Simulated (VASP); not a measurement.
# Mo (Fd-3m) in VASP: a series of runs

The runs below take Mo through electric field gradients, with PBE.

All numbers are computed with VASP 6.6.1; they aren't measurements. Logs are shortened: lines on timing, memory, paths and dates and some standing lists are left out, and cuts for length are marked.

## 1. The cell of the first run

Symmetry: Fd-3m, No. 227, cubic system. Conventional cell: a = 5.592 Å, b = 5.592 Å, c = 5.592 Å, α = 90.00°, β = 90.00°, γ = 90.00°. Mo (site symmetry -43m) has 4 Mo at 2.42 Å within 3.2 Å.

This isn't the form of Mo at room conditions, which is bcc.

## 2. Electric field gradients, PBE (21.85 Å³/atom)

File INCAR:

```
SYSTEM = Mo
ALGO = Normal
EDIFF = 1E-8
ENCUT = 520
GGA = PE
ISIF = 2
ISMEAR = -1
LASPH = .TRUE.
LCHARG = .FALSE.
LEFG = .TRUE.
LREAL = .FALSE.
LWAVE = .FALSE.
NBANDS = 21
NELM = 80
PREC = Accurate
SIGMA = 0.05
```

File KPOINTS:

```
k-points
0
G
  11 11 11
  0 0 0
```

File POSCAR:

```
Mo
1.0
    0.0000000000      2.7958218595      2.7958218595
    2.7958218595      0.0000000000      2.7958218595
    2.7958218595      2.7958218595      0.0000000000
Mo
2
Direct
    0.0000000000      0.0000000000      0.0000000000
    0.2500000000      0.2500000000      0.2500000000
```

Potentials or basis: VASP PAW PBE potentials, release 64 (Mo_sv).

Started as:

```console
cat potpaw_PBE.64/Mo_sv/POTCAR > POTCAR
mpirun -np 1 vasp_std > vasp.out
```

OUTCAR:

```text
SYSTEM = Mo
   EDIFF = 1E-8
   ENCUT = 520
   GGA = PE
   ISIF = 2
   ISMEAR = -1
   LASPH = .TRUE.
   LREAL = .FALSE.
   NELM = 80
   PREC = Accurate

 ion  position               nearest neighbor table
   1  0.000  0.000  0.000-   2 2.42   2 2.42   2 2.42   2 2.42
   2  0.250  0.250  0.250-   1 2.42   1 2.42   1 2.42   1 2.42

  LATTYP: Found a face centered cubic cell.
 ALAT       =     5.5916437190

  Lattice vectors:

 A1 = (   0.0000000000,   2.7958218595,   2.7958218595)
 A2 = (   2.7958218595,   0.0000000000,   2.7958218595)
 A3 = (   2.7958218595,   2.7958218595,   0.0000000000)

Analysis of symmetry for initial positions (statically):
=====================================================================
 Subroutine PRICEL returns:
 Original cell was already a primitive cell.

 Routine SETGRP: Setting up the symmetry group for a
 face centered cubic supercell.

 Subroutine GETGRP returns: Found 48 space group operations
 (whereof 24 operations were pure point group operations)
 out of a pool of 48 trial point group operations.

The static configuration has the point symmetry T_d .
 The point group associated with its full space group is O_h .

Analysis of symmetry for dynamics (positions and initial velocities):
=====================================================================
 Subroutine PRICEL returns:
 Original cell was already a primitive cell.

 Routine SETGRP: Setting up the symmetry group for a
 face centered cubic supercell.

 Subroutine GETGRP returns: Found 48 space group operations
 (whereof 24 operations were pure point group operations)
 out of a pool of 48 trial point group operations.

The dynamic configuration has the point symmetry T_d .
 The point group associated with its full space group is O_h .

 Subroutine INISYM returns: Found 48 space group operations
 (whereof 24 operations are pure point group operations),
 and found     1 'primitive' translations

----------------------------------------------------------------------------------------

                                     Primitive cell

  volume of cell :      43.7078

  direct lattice vectors                    reciprocal lattice vectors
     0.000000000  2.795821860  2.795821860    -0.178838290  0.178838290  0.178838290
     2.795821860  0.000000000  2.795821860     0.178838290 -0.178838290  0.178838290
     2.795821860  2.795821860  0.000000000     0.178838290  0.178838290 -0.178838290

  length of vectors
     3.953889192  3.953889192  3.953889192     0.309757004  0.309757004  0.309757004

  position of ions in fractional coordinates (direct lattice)
     0.000000000  0.000000000  0.000000000
     0.250000000  0.250000000  0.250000000

  ion indices of the primitive-cell ions
   primitive index   ion index
                 1           1
                 2           2

----------------------------------------------------------------------------------------

 KPOINTS: k-points

Automatic generation of k-mesh.
 Grid dimensions read from file:
 generate k-points for:   11   11   11

 Generating k-lattice:

  Cartesian coordinates                     Fractional coordinates (reciprocal lattice)
    -0.016258026  0.016258026  0.016258026     0.090909091  0.000000000  0.000000000
     0.016258026 -0.016258026  0.016258026     0.000000000  0.090909091  0.000000000
     0.016258026  0.016258026 -0.016258026     0.000000000  0.000000000  0.090909091

  Length of vectors
     0.028159728  0.028159728  0.028159728

  Shift w.r.t. Gamma in fractional coordinates (k-lattice)
     0.000000000  0.000000000  0.000000000

 Subroutine IBZKPT returns following result:
 ===========================================

 Found     56 irreducible k-points:

 Following reciprocal coordinates:
            Coordinates               Weight
  0.000000  0.000000  0.000000      1.000000
  0.090909  0.000000  0.000000      8.000000
  0.181818  0.000000  0.000000      8.000000
  0.272727  0.000000  0.000000      8.000000
  0.363636  0.000000  0.000000      8.000000
  0.454545  0.000000  0.000000      8.000000
[... 16 lines left out ...]
 -0.272727  0.181818  0.000000     24.000000
 -0.181818  0.181818  0.000000     12.000000
 [... further k-points ...]
   k-points           NKPTS =     56   k-points in BZ     NKDIM =     56   number of bands    NBANDS=     21
   number of dos      NEDOS =    301   number of ions     NIONS =      2
   total plane-waves  NPLWV =  27000
   dimension x,y,z NGX =    30 NGY =   30 NGZ =   30
   dimension x,y,z NGXF=    60 NGYF=   60 NGZF=   60
   ions per type =               2
   NGX,Y,Z   is equivalent  to a cutoff of  12.61, 12.61, 12.61 a.u.
   NGXF,Y,Z  is equivalent  to a cutoff of  25.23, 25.23, 25.23 a.u.
 SYSTEM =  Mo
   PREC   = accura    normal or accurate (medium, high low for compatibility)
   ISTART =      0    job   : 0-new  1-cont  2-samecut
   ICHARG =      2    charge: 1-file 2-atom 10-const
   ISPIN  =      1    spin polarized calculation?
   LNONCOLLINEAR =      F non collinear calculations
   LSORBIT =      F    spin-orbit coupling
   LASPH  =      T    aspherical Exc in radial PAW
   ENCUT  =  520.0 eV  38.22 Ry    6.18 a.u.   7.35  7.35  7.35*2*pi/ulx,y,z
   NELM   =     80;   NELMIN=  2; NELMDL= -5     # of ELM steps
   EDIFF  = 0.1E-07   stopping-criterion for ELM
   LREAL  =      F    real-space projection
   EDIFFG = 0.1E-06   stopping-criterion for IOM
   NSW    =      0    number of steps for IOM
   IBRION =     -1    ionic relax: 0-MD 1-quasi-New 2-CG
   NFREE  =      0    steps in history (QN), initial steepest desc. (CG)
   ISIF   =      2    stress and relaxation
   ISYM   =      2    0-nonsym 1-usesym 2-fastsym
   POTIM  = 0.5000    time-step for ionic-motion
   TEBEG  =    0.0;   TEEND  =   0.0 temperature during run
   PSTRESS=    0.0 pullay stress
   NELECT =      28.0000    total number of electrons
   NUPDOWN=      -1.0000    fix difference up-down
   EMIN   =  10.00;   EMAX   =-10.00  energy-range for DOS
   EFERMI =   0.00;   METHOD = LEGACY
   ISMEAR =    -1;   SIGMA  =   0.05  broadening in eV -4-tet -1-fermi 0-gaus
   EFERMI_NEDOS =   21; number of points for ismear=-14 and -15
   IALGO  =     38    algorithm
   IMIX   =      4    mixing-type and parameters
     AMIX     =   0.40;   BMIX     =  1.00
     AMIX_MAG =   1.60;   BMIX_MAG =  1.00
  volume/ion in A,a.u.               =      21.85       147.48
  Fermi-wavevector in a.u.,A,eV,Ry     =   1.411263  2.666901 27.098231  1.991664
  Thomas-Fermi vector in A             =   2.533132
   LORBIT       =      0    0 simple, 1 ext, 2 COOP (PROOUT), +10 PAW based schemes
   GGA     = PE    functional components
   LHFCALC =     F    Hartree Fock is set to
   AEXX    =    0.0000 exact exchange contribution
   IVDW    =     0    specifies the selected vdW correction
   LEPSILON=     F    determine dielectric tensor
   LRPA    =     F    only Hartree local field effects (RPA)
 non-spin polarized calculation
  energy-cutoff  :      520.00
  volume of cell :       43.71
 maximum number of plane-waves:      1243
 NGX is ok and might be reduce to    30
   NGX = 15   NGY = 15   NGZ = 15

 number of electron      28.0000004 magnetization

 Free energy of the ion-electron system (eV)
  ---------------------------------------------------
  ext. energy  EPLUGINS =         0.00000000
  ---------------------------------------------------
  free energy    TOTEN  =       -17.37762026 eV

  energy without entropy =      -17.35665460  energy(sigma->0) =      -17.36713743

 E-fermi :   7.4851     XC(G=0): -11.1054

 val. band max:        7.4843262789   @ k =  -0.2727   0.2727   0.0000
 cond. band min:       7.4878725144   @ k =   0.3636   0.1818   0.0909
 fundamental gap:      0.0035462355
 Fermi energy:         7.4850895255

 k-point     1 :       0.0000    0.0000    0.0000
  band No.  band energies     occupation
      1     -53.0225      2.00000
      2     -52.2132      2.00000
      3     -27.4578      2.00000
      4     -27.4578      2.00000
      5     -27.4578      2.00000
      6     -26.2018      2.00000
[... 13 lines left out ...]
     20      18.9998      0.00000
     21      19.7702      0.00000
[... 529 lines left out ...]
 k-point    24 :      -0.1818    0.1818    0.0000
  band No.  band energies     occupation
      1     -52.9078      2.00000
      2     -52.3355      2.00000
      3     -27.6429      2.00000
      4     -27.5448      2.00000
      5     -27.3662      2.00000
      6     -26.2865      2.00000
[... 13 lines left out ...]
     20      16.5743      0.00000
     21      16.7719      0.00000

 [... further k-points ...]

------------------------ aborting loop because EDIFF is reached ----------------------------------------

  FORCE on cell =-STRESS in cart. coord.  units (eV):
  Direction    XX          YY          ZZ          XY          YZ          ZX
  --------------------------------------------------------------------------------------
  -------------------------------------------------------------------------------------
  Total        1.7825388      1.7825388      1.7825388     -0.0000000     -0.0000000     -0.0000000
  in kB       65.3418010     65.3418010     65.3418010     -0.0000000     -0.0000000     -0.0000000
  external PRESSURE =      65.3418010 kB  Pullay stress =       0.0000000 kB

 VOLUME and BASIS-vectors are now :
 -----------------------------------------------------------------------------
  energy-cutoff  :      520.00
  volume of cell :       43.71
      direct lattice vectors                 reciprocal lattice vectors
     0.000000000  2.795821860  2.795821860    -0.178838290  0.178838290  0.178838290
     2.795821860  0.000000000  2.795821860     0.178838290 -0.178838290  0.178838290
     2.795821860  2.795821860  0.000000000     0.178838290  0.178838290 -0.178838290

 POSITION                                       TOTAL-FORCE (eV/Angst)
 -----------------------------------------------------------------------------------
      0.00000      0.00000      0.00000        -0.000000     -0.000000     -0.000000
      1.39791      1.39791      1.39791         0.000000      0.000000      0.000000
 -----------------------------------------------------------------------------------
    total drift:                                0.000000     -0.000000      0.000000

  FREE ENERGIE OF THE ION-ELECTRON SYSTEM (eV)
  ---------------------------------------------------
  free  energy   TOTEN  =       -17.3776202584 eV

  energy  without entropy=      -17.3566545965  energy(sigma->0) =      -17.36713743

 Electric field gradients (V/A^2)
---------------------------------------------------------------------
 ion       V_xx      V_yy      V_zz      V_xy      V_xz      V_yz
---------------------------------------------------------------------
   1      -0.000     0.000     0.000     0.001     0.001     0.001
   2      -0.000     0.000     0.000     0.001     0.001     0.001
---------------------------------------------------------------------

 Electric field gradients after diagonalization (V/A^2)
 (convention: |V_zz| > |V_xx| > |V_yy|)
----------------------------------------------------------------------
 ion       V_xx      V_yy      V_zz     asymmetry (V_yy - V_xx)/ V_zz
----------------------------------------------------------------------
   1      -0.001    -0.001     0.001       0.000
   2      -0.001    -0.001     0.001       0.000
----------------------------------------------------------------------

           NMR quadrupolar parameters

 Cq : quadrupolar parameter    Cq=e*Q*V_zz/h
 eta: asymmetry parameters     (V_yy - V_xx)/ V_zz
 Q  : nuclear electric quadrupole moment in mb (millibarn)
----------------------------------------------------------------------
 ion       Cq(MHz)       eta       Q (mb)
----------------------------------------------------------------------
   1       0.000       0.000       1.000
   2       0.000       0.000       1.000
----------------------------------------------------------------------
```

It took 95 s on 1 thread of Intel Xeon 8259CL, shared host; peak memory 0.19 GiB.

Results:

```yaml
Free_energy: -17.3776 eV
Pressure: 6.5 GPa
Band_gap_on_the_k_mesh: zero (bands 14 and 15 overlap by 0.44 eV)
Largest_electric_field_gradient_by_atom: zero within the noise of the run
```

Levels at points of the mesh, in eV from the Fermi level:
```
           k point  band 10  band 11  band 12  band 13  band 14  band 15  band 16  band 17  band 18  band 19
(0.00, 0.00, 0.00)    -2.42    -2.42    -1.42    -1.42    -1.42     1.36     1.36     1.36     4.61     4.61
```

Caveat: the cell stands under pressure.

(Part 1 of 2 ends here.)
